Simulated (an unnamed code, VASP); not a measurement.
H3Rh in VASP and in the unnamed code

```xyz
4
Lattice="2.8359 0.0000 0.0000 0.0000 2.8359 0.0000 0.0000 0.0000 2.8359" Properties=species:S:1:pos:R:3 pbc="T T T"
H     1.4180    1.4180    0.0000
H     1.4180    0.0000    1.4180
H     0.0000    1.4180    1.4180
Rh    0.0000    0.0000    0.0000
```

Change from the starting cell: species swapped into the Fe3Co type (P4/mmm, No. 123).

Alike in both runs: functional PBE; k mesh 16 × 16 × 16; occupations gaussian, width 0.1 eV; no spin polarisation.

The unnamed code relaxed the structure, and its values are those at the end. VASP's run is a single point on that final structure, the one shown.

```csv
,VASP,unnamed code
version,VASP 6.6.1,unnamed code
potentials or method,"VASP PAW PBE potentials, release 64 (H, Rh_pv)","scalar-relativistic, plane waves, PAW"
plane-wave cutoff (eV),500,420
valence electrons in the cell,18,20
```

```tsv
	VASP	unnamed code	unnamed code less VASP
gap on the k mesh at the Fermi level (eV)	none	none	-
pressure (GPa)	-0.2	0.0	+0.25
```

A gap of «none» marks a metal or a gap that the smearing closes. VASP's potentials hold 18 valence electrons a cell and the unnamed code's 20, so a difference there can come from the potentials and not from the codes.

Run times:

|  | VASP | unnamed code |
| --- | --- | --- |
| wall time | not given | 13 s |
| run on | 1 core | 1 thread |
| processor | Intel Xeon 8259CL | Arm Neoverse V1 |
| launch command | `mpirun -np 1 vasp_std > vasp.out` | `dft run input.yaml --threads 1 --pin off --max-ram 2048MiB --backend cpu --events-out ev --progress --plain --runs-dir out` |

Each run was timed once on a host shared with other jobs, which can slow it. The unnamed code's time covers its whole relaxation, of 4 steps. The unnamed code was a development build. These times show the scale of the cost.
